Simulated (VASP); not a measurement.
# B3Te2 (Pm-3m) in VASP: single point with PBE

Aim: the single point of B3Te2 with PBE.

Everything below comes from runs of VASP 6.6.1. Logs are shortened: lines on timing, memory, paths and dates and some standing lists are left out, and cuts for length are marked.

## 1. The cell of the first run

Symmetry: Pm-3m, No. 221, cubic system. The conventional cell has a = 4.517 Å, b = 4.517 Å, c = 4.517 Å, α = 90.00°, β = 90.00°, γ = 90.00°. Within 3.0 Å of B (site symmetry 4/mmm) lie 2 Te at 2.26 Å. Te (site symmetry m-3m) has 6 B at 2.26 Å within 3.0 Å. Te (site symmetry m-3m) has 12 B at 3.19 Å and 8 Te at 3.91 Å within 4.2 Å.

## 2. Single point, PBE

POSCAR reads:

```
B3Te2
1.0
    4.5165591153      0.0000000000      0.0000000000
    0.0000000000      4.5165591153      0.0000000000
    0.0000000000      0.0000000000      4.5165591153
B Te
3 2
Direct
    0.0000000000      0.5000000000      0.5000000000
    0.5000000000      0.0000000000      0.5000000000
    0.5000000000      0.5000000000      0.0000000000
    0.5000000000      0.5000000000      0.5000000000
    0.0000000000      0.0000000000      0.0000000000
```

INCAR.step1 reads:

```
SYSTEM = B3Te2
PREC = Accurate
ENCUT = 420
EDIFF = 1E-6
ISMEAR = 0
SIGMA = 0.1
LREAL = .FALSE.
LASPH = .TRUE.
NELM = 120
ALGO = Normal
ISIF = 2
LWAVE = .FALSE.
LCHARG = .TRUE.
GGA = PE
NBANDS = 18
GGA_COMPAT = .FALSE.
NEDOS = 2001
LORBIT = 11
```

KPOINTS.step1 reads:

```
regular mesh
0
G
  8 8 8
  0 0 0
```

INCAR.step2 reads:

```
SYSTEM = B3Te2
PREC = Accurate
ENCUT = 420
EDIFF = 1E-6
ISMEAR = -5
SIGMA = 0.1
LREAL = .FALSE.
LASPH = .TRUE.
NELM = 120
ALGO = Normal
ISIF = 2
LWAVE = .FALSE.
LCHARG = .FALSE.
GGA = PE
LORBIT = 11
NBANDS = 18
NEDOS = 1001
ICHARG = 11
GGA_COMPAT = .FALSE.
```

KPOINTS.step2 reads:

```
regular mesh
0
G
  12 12 12
  0 0 0
```

Potentials or basis: VASP PAW PBE potentials, release 64 (B, Te).

Started as:

```console
$ cat potpaw_PBE.64/B/POTCAR potpaw_PBE.64/Te/POTCAR > POTCAR
$ cp INCAR.step1 INCAR
$ cp KPOINTS.step1 KPOINTS
$ mpirun -np 1 vasp_std > vasp.out
$ cp INCAR.step2 INCAR
$ cp KPOINTS.step2 KPOINTS
$ mpirun -np 1 vasp_std > vasp.out
```

OUTCAR:

```text
SYSTEM = B3Te2
   PREC = Accurate
   ENCUT = 420
   EDIFF = 1E-6
   ISMEAR = -5
   LREAL = .FALSE.
   LASPH = .TRUE.
   NELM = 120
   ISIF = 2
   GGA = PE
   LORBIT = 11
   ICHARG = 11

 ion  position               nearest neighbor table
   1  0.000  0.500  0.500-   4 2.26   4 2.26
   2  0.500  0.000  0.500-   4 2.26   4 2.26
   3  0.500  0.500  0.000-   4 2.26   4 2.26
   4  0.500  0.500  0.500-   1 2.26   2 2.26   3 2.26   3 2.26   2 2.26   1 2.26
   5  0.000  0.000  0.000-

  LATTYP: Found a simple cubic cell.
 ALAT       =     4.5165591153

  Lattice vectors:

 A1 = (   4.5165591153,   0.0000000000,   0.0000000000)
 A2 = (   0.0000000000,   4.5165591153,   0.0000000000)
 A3 = (   0.0000000000,   0.0000000000,   4.5165591153)

Analysis of symmetry for initial positions (statically):
=====================================================================
 Subroutine PRICEL returns:
 Original cell was already a primitive cell.

 Routine SETGRP: Setting up the symmetry group for a
 simple cubic supercell.

 Subroutine GETGRP returns: Found 48 space group operations
 (whereof 48 operations were pure point group operations)
 out of a pool of 48 trial point group operations.

The static configuration has the point symmetry O_h .

Analysis of symmetry for dynamics (positions and initial velocities):
=====================================================================
 Subroutine PRICEL returns:
 Original cell was already a primitive cell.

 Routine SETGRP: Setting up the symmetry group for a
 simple cubic supercell.

 Subroutine GETGRP returns: Found 48 space group operations
 (whereof 48 operations were pure point group operations)
 out of a pool of 48 trial point group operations.

The dynamic configuration has the point symmetry O_h .

 Subroutine INISYM returns: Found 48 space group operations
 (whereof 48 operations are pure point group operations),
 and found     1 'primitive' translations

----------------------------------------------------------------------------------------

                                     Primitive cell

  volume of cell :      92.1347

  direct lattice vectors                    reciprocal lattice vectors
     4.516559115  0.000000000  0.000000000     0.221407486  0.000000000  0.000000000
     0.000000000  4.516559115  0.000000000     0.000000000  0.221407486  0.000000000
     0.000000000  0.000000000  4.516559115     0.000000000  0.000000000  0.221407486

  length of vectors
     4.516559115  4.516559115  4.516559115     0.221407486  0.221407486  0.221407486

  position of ions in fractional coordinates (direct lattice)
     0.000000000  0.500000000  0.500000000
     0.500000000  0.000000000  0.500000000
     0.500000000  0.500000000  0.000000000
     0.500000000  0.500000000  0.500000000
     0.000000000  0.000000000  0.000000000

  ion indices of the primitive-cell ions
   primitive index   ion index
                 1           1
                 2           2
                 3           3
                 4           4
                 5           5

----------------------------------------------------------------------------------------

 KPOINTS: regular mesh

Automatic generation of k-mesh.
 Grid dimensions read from file:
 generate k-points for:   12   12   12

 Generating k-lattice:

  Cartesian coordinates                     Fractional coordinates (reciprocal lattice)
     0.018450624  0.000000000  0.000000000     0.083333333  0.000000000  0.000000000
     0.000000000  0.018450624  0.000000000     0.000000000  0.083333333  0.000000000
     0.000000000  0.000000000  0.018450624     0.000000000  0.000000000  0.083333333

  Length of vectors
     0.018450624  0.018450624  0.018450624

  Shift w.r.t. Gamma in fractional coordinates (k-lattice)
     0.000000000  0.000000000  0.000000000

 TETIRR: Found    854 inequivalent tetrahedra from    10368

 Subroutine IBZKPT returns following result:
 ===========================================

 Found     84 irreducible k-points:

 Following reciprocal coordinates:
            Coordinates               Weight
  0.000000  0.000000  0.000000      1.000000
  0.083333  0.000000  0.000000      6.000000
  0.166667  0.000000  0.000000      6.000000
  0.250000  0.000000  0.000000      6.000000
  0.333333  0.000000  0.000000      6.000000
  0.416667  0.000000  0.000000      6.000000
[... 16 lines left out ...]
  0.333333  0.333333  0.000000     12.000000
  0.416667  0.333333  0.000000     24.000000
 [... further k-points ...]
   k-points           NKPTS =     84   k-points in BZ     NKDIM =     84   number of bands    NBANDS=     18
   number of dos      NEDOS =   1001   number of ions     NIONS =      5
   total plane-waves  NPLWV =  27000
   dimension x,y,z NGX =    30 NGY =   30 NGZ =   30
   dimension x,y,z NGXF=    60 NGYF=   60 NGZF=   60
   ions per type =               3   2
   NGX,Y,Z   is equivalent  to a cutoff of  11.04, 11.04, 11.04 a.u.
   NGXF,Y,Z  is equivalent  to a cutoff of  22.08, 22.08, 22.08 a.u.
 SYSTEM =  B3Te2
   PREC   = accura    normal or accurate (medium, high low for compatibility)
   ISTART =      0    job   : 0-new  1-cont  2-samecut
   ICHARG =     11    charge: 1-file 2-atom 10-const
   ISPIN  =      1    spin polarized calculation?
   LNONCOLLINEAR =      F non collinear calculations
   LSORBIT =      F    spin-orbit coupling
   LASPH  =      T    aspherical Exc in radial PAW
   ENCUT  =  420.0 eV  30.87 Ry    5.56 a.u.   7.55  7.55  7.55*2*pi/ulx,y,z
   NELM   =    120;   NELMIN=  2; NELMDL=  0     # of ELM steps
   EDIFF  = 0.1E-05   stopping-criterion for ELM
   LREAL  =      F    real-space projection
   EDIFFG = 0.1E-04   stopping-criterion for IOM
   NSW    =      0    number of steps for IOM
   IBRION =     -1    ionic relax: 0-MD 1-quasi-New 2-CG
   NFREE  =      0    steps in history (QN), initial steepest desc. (CG)
   ISIF   =      2    stress and relaxation
   ISYM   =      2    0-nonsym 1-usesym 2-fastsym
   POTIM  = 0.5000    time-step for ionic-motion
   TEBEG  =    0.0;   TEEND  =   0.0 temperature during run
   PSTRESS=    0.0 pullay stress
   NELECT =      21.0000    total number of electrons
   NUPDOWN=      -1.0000    fix difference up-down
   EMIN   =  10.00;   EMAX   =-10.00  energy-range for DOS
   EFERMI =   0.00;   METHOD = LEGACY
   ISMEAR =    -5;   SIGMA  =   0.10  broadening in eV -4-tet -1-fermi 0-gaus
   EFERMI_NEDOS =   21; number of points for ismear=-14 and -15
   IALGO  =     38    algorithm
   IMIX   =      4    mixing-type and parameters
     AMIX     =   0.40;   BMIX     =  1.00
     AMIX_MAG =   1.60;   BMIX_MAG =  1.00
  volume/ion in A,a.u.               =      18.43       124.35
  Fermi-wavevector in a.u.,A,eV,Ry     =   1.000016  1.889756 13.606258  1.000032
  Thomas-Fermi vector in A             =   2.132344
   LORBIT       =     11    0 simple, 1 ext, 2 COOP (PROOUT), +10 PAW based schemes
   GGA     = PE    functional components
   LHFCALC =     F    Hartree Fock is set to
   AEXX    =    0.0000 exact exchange contribution
   IVDW    =     0    specifies the selected vdW correction
   LEPSILON=     F    determine dielectric tensor
   LRPA    =     F    only Hartree local field effects (RPA)
 non-spin polarized calculation
 Fermi weights with tetrahedron method with Bloechl corrections
  energy-cutoff  :      420.00
  volume of cell :       92.13
 maximum number of plane-waves:      1856

 number of electron      21.0000000 magnetization

 Free energy of the ion-electron system (eV)
  ---------------------------------------------------
  ext. energy  EPLUGINS =         0.00000000
  ---------------------------------------------------
  free energy    TOTEN  =       -16.34527090 eV

  energy without entropy =      -16.34527090  energy(sigma->0) =      -16.34527090

 E-fermi :   6.3295     XC(G=0):  -9.9751

 val. band max:        6.5063538023   @ k =   0.4167   0.4167   0.4167
 cond. band min:       6.2726110072   @ k =   0.5000   0.5000   0.0833
 fundamental gap:     -0.2337427951
 Fermi energy:         6.3294685938

 k-point     1 :       0.0000    0.0000    0.0000
  band No.  band energies     occupation
      1      -8.4415      2.00000
      2      -4.4503      2.00000
      3      -0.2436      2.00000
      4      -0.2436      2.00000
      5      -0.2436      2.00000
      6       1.2410      2.00000
[... 10 lines left out ...]
     17       9.8020      0.00000
     18      12.0505      0.00000

 k-point     2 :       0.0833    0.0000    0.0000
  band No.  band energies     occupation
      1      -8.4139      2.00000
      2      -4.4947      2.00000
      3      -0.5082      2.00000
      4      -0.2169      2.00000
      5      -0.2169      2.00000
      6       1.2546      2.00000
[... 10 lines left out ...]
     17       9.7147      0.00000
     18      12.0931      0.00000

 k-point     3 :       0.1667    0.0000    0.0000
  band No.  band energies     occupation
      1      -8.3348      2.00000
      2      -4.6283      2.00000
      3      -0.9181      2.00000
      4      -0.1406      2.00000
      5      -0.1406      2.00000
      6       1.2925      2.00000
[... 412 lines left out ...]
 k-point    23 :       0.3333    0.3333    0.0000
  band No.  band energies     occupation
      1      -7.7949      2.00000
      2      -4.9461      2.00000
      3      -2.2531      2.00000
      4      -1.6041      2.00000
      5       0.3616      2.00000
      6       1.7814      2.00000
[... 10 lines left out ...]
     17       9.8039      0.00000
     18      13.2082      0.00000

 k-point    24 :       0.4167    0.3333    0.0000
  band No.  band energies     occupation
      1      -7.7120      2.00000
      2      -4.9403      2.00000
      3      -2.3257      2.00000
      4      -1.9431      2.00000
      5       0.4357      2.00000
      6       1.8712      2.00000
[... 10 lines left out ...]
     17      10.3573      0.00000
     18      12.3212      0.00000

 [... further k-points ...]

------------------------ aborting loop because EDIFF is reached ----------------------------------------

  FORCE on cell =-STRESS in cart. coord.  units (eV):
  Direction    XX          YY          ZZ          XY          YZ          ZX
  --------------------------------------------------------------------------------------
  -------------------------------------------------------------------------------------
  Total       -0.0803602     -0.0803602     -0.0803602      0.0000000     -0.0000000      0.0000000
  in kB       -1.3974258     -1.3974258     -1.3974258      0.0000000     -0.0000000      0.0000000
  external PRESSURE =      -1.3974258 kB  Pullay stress =       0.0000000 kB

 VOLUME and BASIS-vectors are now :
 -----------------------------------------------------------------------------
  energy-cutoff  :      420.00
  volume of cell :       92.13
      direct lattice vectors                 reciprocal lattice vectors
     4.516559115  0.000000000  0.000000000     0.221407486  0.000000000  0.000000000
     0.000000000  4.516559115  0.000000000     0.000000000  0.221407486  0.000000000
     0.000000000  0.000000000  4.516559115     0.000000000  0.000000000  0.221407486

 POSITION                                       TOTAL-FORCE (eV/Angst)
 -----------------------------------------------------------------------------------
      0.00000      2.25828      2.25828         0.000000      0.000000      0.000000
      2.25828      0.00000      2.25828         0.000000      0.000000      0.000000
      2.25828      2.25828      0.00000         0.000000      0.000000      0.000000
      2.25828      2.25828      2.25828         0.000000      0.000000      0.000000
      0.00000      0.00000      0.00000         0.000000      0.000000      0.000000
 -----------------------------------------------------------------------------------
    total drift:                                0.000000      0.000000     -0.000000

  FREE ENERGIE OF THE ION-ELECTRON SYSTEM (eV)
  ---------------------------------------------------
  free  energy   TOTEN  =       -16.3452708989 eV

  energy  without entropy=      -16.3452708989  energy(sigma->0) =      -16.34527090

 total charge

# of ion       s       p       d       tot
------------------------------------------
    1        0.819   0.739   0.000   1.557
    2        0.819   0.739   0.000   1.557
    3        0.819   0.739   0.000   1.557
    4        1.322   1.856   0.300   3.479
    5        1.435   1.747   0.027   3.210
--------------------------------------------------
tot          5.214   5.820   0.328  11.361
```

Run time: 53 s. Hardware: 1 thread of Intel Xeon (Emerald Rapids), shared host; peak memory 0.22 GiB.

Results:

```
Valence electrons inside the program's atomic spheres : B 1.56; Te 3.48, 3.21
```

Caveat: spin-orbit coupling is left out, which moves the levels of the heavy elements; an odd number of electrons without spin polarisation forces a metal; a magnetic or distorted state may lie lower.
